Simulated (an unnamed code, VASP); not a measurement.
CdS in VASP and in the unnamed code

```
Cd S
1.0
     4.15000    0.00000    0.00000
    -2.07500    3.59401    0.00000
     0.00000    0.00000    6.73700
Cd S
2 2
Direct
  0.33333 0.66667 0.00000
  0.66667 0.33333 0.50000
  0.33333 0.66667 0.37500
  0.66667 0.33333 0.87500
```

Alike in both runs: task single point; functional PBEsol; k mesh 9 × 9 × 4; occupations gaussian, width 0.05 eV; no spin polarisation.

```csv
,VASP,unnamed code
version,VASP 6.6.1,unnamed code
potentials or method,"VASP PAW PBE potentials, release 64 (Cd, S)","scalar-relativistic, plane waves, PAW"
plane-wave cutoff (eV),520,500
valence electrons in the cell,36,52
```

The unnamed code gave:

- gap on the k mesh at the Fermi level (eV): 1.06
- rms of the force components (eV/Å): 0.038

What did VASP give for the same quantities?

gap on the k mesh at the Fermi level (eV): 1.06; rms of the force components (eV/Å): 0.039.

VASP's potentials were made for PBE, not for PBEsol. Atom by atom the forces differ by 0.001 eV/Å (rms over components). VASP's potentials hold 36 valence electrons a cell and the unnamed code's 52, so a difference there can come from the potentials and not from the codes.

Run times:

- unnamed code: 20 s of wall time on 1 thread of an Arm Neoverse N1, started by `dft run input.yaml --threads 1 --pin off --max-ram 2560MiB --backend cpu --events-out ev --progress --plain --runs-dir out`.

Each time is that of a single run on a shared host, so it is rough. A run may also have computed things that aren't shown. The unnamed code was a development build. These times show the scale of the cost.
